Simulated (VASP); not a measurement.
TiN (rocksalt type):

```
Ti N
1.0
     0.00000    2.15443    2.15443
     2.15443    0.00000    2.15443
     2.15443    2.15443    0.00000
Ti N
1 1
Direct
  0.00000 0.00000 0.00000
  0.50000 0.50000 0.50000
```

```yaml
Program: VASP 6.6.1
Task: relaxation of cell and atoms
Functional: r2SCAN
Potentials_or_basis: VASP PAW PBE potentials, release 64 (Ti_sv, N)
Cutoff: 660 eV
k_mesh: 17 × 17 × 17
Occupations: fermi-dirac, width 0.08 eV
Spin: no spin polarisation
```

At the start: pressure -12.8 GPa; volume 10.00 Å³/atom.

Q: How do energy, volume and symmetry change on relaxing?

A: Over 4 steps the energy falls by 19.5 meV/atom and the volume is 9.53 Å³/atom (-4.7 %); space group Fm-3m (No. 225, to 0.1 Å) before and after.

The path:
```tsv
step	energy change (eV)	largest force (eV/Å)	pressure (GPa)	volume (Å³)
1	0.0000	0.0000	-12.76	20.00
2	0.0499	0.0000	23.63	17.78
3	-0.0390	0.0000	-0.26	19.08
4	-0.0390	0.0000	0.00	19.06
```

Final structure:
```
Ti N
1.0
     0.00000    2.12014    2.12014
     2.12014    0.00000    2.12014
     2.12014    2.12014    0.00000
Ti N
1 1
Direct
  0.00000 0.00000 0.00000
  0.50000 0.50000 0.50000
```

Caveat: the PAW data sets were made with another functional, which shifts forces and pressure a little; an odd number of electrons without spin polarisation forces a metal; a magnetic or distorted state may lie lower.

Timing: the r2SCAN cell relaxation behind this (2 atoms in its input) took 40 min of wall time on one MPI rank of virtual AMD Turin. The command was `mpirun -np 1 vasp_std > vasp.out`. The host was shared with other jobs, which can slow a run.
